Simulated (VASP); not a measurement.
# TmBIr3 (P4mm) in VASP: single point with PBE

Aim: the single point of TmBIr3 with PBE.

Program: VASP 6.6.1. These are calculated values, not measurements. Logs are shortened: lines on timing, memory, paths and dates and some standing lists are left out, and cuts for length are marked.

### 1 The cell of the first run

The structure is tetragonal, space group P4mm (No. 99). Conventional cell: a = 3.820 Å, b = 3.820 Å, c = 4.834 Å, α = 90.00°, β = 90.00°, γ = 90.00°. Within 2.8 Å of Ir (site symmetry 4mm) lie 2 B at 2.15 to 2.69 Å and 4 Ir at 2.70 Å and 4 Tm at 2.75 Å. Ir (site symmetry 2mm) has 2 B at 2.06 Å and 6 Ir at 2.70 Å within 2.8 Å. Within 2.7 Å of B (site symmetry 4mm) lie 6 Ir at 2.06 to 2.69 Å. Tm (site symmetry 4mm) has 12 Ir at 2.75 to 3.08 Å and 4 B at 3.16 Å within 3.6 Å.

### 2 Single point, PBE

The input, INCAR:

```
SYSTEM = TmBIr3
  ALGO = Normal
  EDIFF = 1E-6
  ENCUT = 600
  GGA = PE
  GGA_COMPAT = .False.
  ISIF = 2
  ISMEAR = -1
  LASPH = .True.
  LCHARG = .False.
  LMAXMIX = 6
  LREAL = .False.
  LWAVE = .False.
  NBANDS = 34
  NELM = 200
  PREC = Accurate
  SIGMA = 0.1
```

The input, KPOINTS:

```
Automatic mesh
0
Gamma
  5 5 4
  0 0 0.5
```

The input, POSCAR:

```
TmBIr3
1.0
    3.8204070200      0.0000000000      0.0000000000
    0.0000000000      3.8204070200      0.0000000000
    0.0000000000      0.0000000000      4.8341703700
Ir B Tm
3 1 1
Direct
    0.5000000000      0.5000000000      0.1059000000
    0.0000000000      0.5000000000      0.5000000000
    0.5000000000      0.0000000000      0.5000000000
    0.5000000000      0.5000000000      0.6620000000
    0.0000000000      0.0000000000      0.0000000000
```

Potentials or basis: VASP PAW PBE potentials, release 64 (Ir, B, Tm).

The run is started by

```sh
> cat potpaw_PBE.64/Ir/POTCAR potpaw_PBE.64/B/POTCAR potpaw_PBE.64/Tm/POTCAR > POTCAR
> mpirun -np 1 vasp_std > vasp.out
```

OUTCAR:

```text
SYSTEM = TmBIr3
   EDIFF = 1E-6
   ENCUT = 600
   GGA = PE
   ISIF = 2
   ISMEAR = -1
   LASPH = .True.
   LREAL = .False.
   NELM = 200
   PREC = Accurate

 ion  position               nearest neighbor table
   1  0.500  0.500  0.106-   4 2.15   4 2.69   3 2.70   2 2.70   3 2.70   2 2.70   5 2.75   5 2.75
                             5 2.75   5 2.75
   2  0.000  0.500  0.500-   4 2.06   4 2.06   1 2.70   1 2.70   3 2.70   3 2.70   3 2.70   3 2.70
                             5 3.08   5 3.08   5 3.08   5 3.08
   3  0.500  0.000  0.500-   4 2.06   4 2.06   1 2.70   1 2.70   2 2.70   2 2.70   2 2.70   2 2.70
                             5 3.08   5 3.08   5 3.08   5 3.08
   4  0.500  0.500  0.662-   2 2.06   3 2.06   3 2.06   2 2.06   1 2.15   1 2.69
   5  0.000  0.000  0.000-   1 2.75   1 2.75   1 2.75   1 2.75   3 3.08   2 3.08   2 3.08   2 3.08
                             3 3.08   3 3.08   3 3.08   2 3.08

  LATTYP: Found a simple tetragonal cell.
 ALAT       =     3.8204070200
 C/A-ratio  =     1.2653548024

  Lattice vectors:

 A1 = (   3.8204070200,   0.0000000000,   0.0000000000)
 A2 = (   0.0000000000,   3.8204070200,   0.0000000000)
 A3 = (   0.0000000000,   0.0000000000,   4.8341703700)

Analysis of symmetry for initial positions (statically):
=====================================================================
 Subroutine PRICEL returns:
 Original cell was already a primitive cell.

 Routine SETGRP: Setting up the symmetry group for a
 simple tetragonal supercell.

 Subroutine GETGRP returns: Found  8 space group operations
 (whereof  8 operations were pure point group operations)
 out of a pool of 16 trial point group operations.

The static configuration has the point symmetry C_4v.

Analysis of symmetry for dynamics (positions and initial velocities):
=====================================================================
 Subroutine PRICEL returns:
 Original cell was already a primitive cell.

 Routine SETGRP: Setting up the symmetry group for a
 simple tetragonal supercell.

 Subroutine GETGRP returns: Found  8 space group operations
 (whereof  8 operations were pure point group operations)
 out of a pool of 16 trial point group operations.

The dynamic configuration has the point symmetry C_4v.

 Subroutine INISYM returns: Found  8 space group operations
 (whereof  8 operations are pure point group operations),
 and found     1 'primitive' translations

[... 85 lines left out ...]
   ENCUT  =  600.0 eV  44.10 Ry    6.64 a.u.   7.63  7.63  9.66*2*pi/ulx,y,z
   NELM   =    200;   NELMIN=  2; NELMDL= -5     # of ELM steps
   EDIFF  = 0.1E-05   stopping-criterion for ELM
   LREAL  =      F    real-space projection
   EDIFFG = 0.1E-04   stopping-criterion for IOM
   NSW    =      0    number of steps for IOM
   IBRION =     -1    ionic relax: 0-MD 1-quasi-New 2-CG
   NFREE  =      0    steps in history (QN), initial steepest desc. (CG)
   ISIF   =      2    stress and relaxation
   ISYM   =      2    0-nonsym 1-usesym 2-fastsym
   POTIM  = 0.5000    time-step for ionic-motion
   TEBEG  =    0.0;   TEEND  =   0.0 temperature during run
   PSTRESS=    0.0 pullay stress
   NELECT =      53.0000    total number of electrons
   NUPDOWN=      -1.0000    fix difference up-down
   EMIN   =  10.00;   EMAX   =-10.00  energy-range for DOS
   EFERMI =   0.00;   METHOD = LEGACY
   ISMEAR =    -1;   SIGMA  =   0.10  broadening in eV -4-tet -1-fermi 0-gaus
   EFERMI_NEDOS =   21; number of points for ismear=-14 and -15
   IALGO  =     38    algorithm
   IMIX   =      4    mixing-type and parameters
     AMIX     =   0.40;   BMIX     =  1.00
     AMIX_MAG =   1.60;   BMIX_MAG =  1.00
  volume/ion in A,a.u.               =      14.11        95.23
  Fermi-wavevector in a.u.,A,eV,Ry     =   1.488172  2.812237 30.132211  2.214655
  Thomas-Fermi vector in A             =   2.601240
   LORBIT       =      0    0 simple, 1 ext, 2 COOP (PROOUT), +10 PAW based schemes
   GGA     = PE    functional components
   LHFCALC =     F    Hartree Fock is set to
   AEXX    =    0.0000 exact exchange contribution
   IVDW    =     0    specifies the selected vdW correction
   LEPSILON=     F    determine dielectric tensor
   LRPA    =     F    only Hartree local field effects (RPA)
 non-spin polarized calculation
  energy-cutoff  :      600.00
  volume of cell :       70.56
 maximum number of plane-waves:      2370
 NGX is ok and might be reduce to    32

 number of electron      53.0000006 magnetization

 Free energy of the ion-electron system (eV)
  ---------------------------------------------------
  ext. energy  EPLUGINS =         0.00000000
  ---------------------------------------------------
  free energy    TOTEN  =       -38.62710568 eV

  energy without entropy =      -38.20111126  energy(sigma->0) =      -38.41410847

 E-fermi :   7.3423     XC(G=0): -13.1786

 val. band max:        7.3143571148   @ k =   0.4000   0.2000   0.3750
 cond. band min:       7.3430594715   @ k =   0.4000   0.0000   0.1250
 fundamental gap:      0.0287023567
 Fermi energy:         7.3423364561

 k-point     1 :       0.0000    0.0000    0.1250
  band No.  band energies     occupation
      1     -41.8830      2.00000
      2     -15.1687      2.00000
      3     -15.1687      2.00000
      4     -15.1579      2.00000
      5      -4.1267      2.00000
      6       0.3611      2.00000
[... 433 lines left out ...]
     33      11.1236      0.00000
     34      14.5646      0.00000

------------------------ aborting loop because EDIFF is reached ----------------------------------------

  FORCE on cell =-STRESS in cart. coord.  units (eV):
  Direction    XX          YY          ZZ          XY          YZ          ZX
  --------------------------------------------------------------------------------------
  -------------------------------------------------------------------------------------
  Total       12.0680538     12.0680538      2.8902370      0.0000000      0.0000000      0.0000000
  in kB      274.0353567    274.0353567     65.6300633      0.0000000      0.0000000      0.0000000
  external PRESSURE =     204.5669256 kB  Pullay stress =       0.0000000 kB

 VOLUME and BASIS-vectors are now :
 -----------------------------------------------------------------------------
  energy-cutoff  :      600.00
  volume of cell :       70.56
      direct lattice vectors                 reciprocal lattice vectors
     3.820407020  0.000000000  0.000000000     0.261752215  0.000000000  0.000000000
     0.000000000  3.820407020  0.000000000     0.000000000  0.261752215  0.000000000
     0.000000000  0.000000000  4.834170370     0.000000000  0.000000000  0.206860728

 POSITION                                       TOTAL-FORCE (eV/Angst)
 -----------------------------------------------------------------------------------
      1.91020      1.91020      0.51194        -0.000000     -0.000000     -0.818639
      0.00000      1.91020      2.41709        -0.000000     -0.000000     -0.466281
      1.91020      0.00000      2.41709        -0.000000     -0.000000     -0.466281
      1.91020      1.91020      3.20022        -0.000000      0.000000      2.285750
      0.00000      0.00000      0.00000         0.000000     -0.000000     -0.534549
 -----------------------------------------------------------------------------------
    total drift:                                0.000000      0.000000      0.000516

  FREE ENERGIE OF THE ION-ELECTRON SYSTEM (eV)
  ---------------------------------------------------
  free  energy   TOTEN  =       -38.6271056796 eV

  energy  without entropy=      -38.2011112583  energy(sigma->0) =      -38.41410847
```

It used 150 s of CPU time on 1 thread of Intel Xeon 8481C, on a shared host.

What came out:

```yaml
Free_energy: -38.6271 eV
Pressure: 20.5 GPa
Largest_force: 2.286 eV/Å
Band_gap_on_the_k_mesh: zero (an odd number of electrons rules out a gap without spin polarisation)
```

Forces on the atoms (eV/Å):
```
Ir   0.000  0.000 -0.819
Ir   0.000  0.000 -0.466
Ir   0.000  0.000 -0.466
B    0.000  0.000  2.286
Tm   0.000  0.000 -0.535
```

Stress tensor (GPa, compression positive):
```
27.40  0.00  0.00
 0.00 27.40  0.00
 0.00  0.00  6.56
```

Levels at points of the mesh, in eV from the Fermi level:
```
           k point  band 24  band 25  band 26  band 27  band 28  band 29  band 30  band 31
(0.00, 0.00, 0.12)    -0.23    -0.23    -0.04     0.51     1.72     2.16     2.16     2.22
```

Caveat: the stress differs along the axes, from 7 to 27 GPa; spin-orbit coupling is left out, which moves the levels of the heavy elements; semilocal functionals describe open f shells poorly, which spoils levels, moments and volumes; forces of over 1 eV/Å act on the atoms, so gaps and moduli don't describe the material at rest. Spin polarisation is off, so any magnetic state and its effect on volume and gap are missing.

The gap in the log of VASP goes by the Fermi energy; the results here count the filled bands.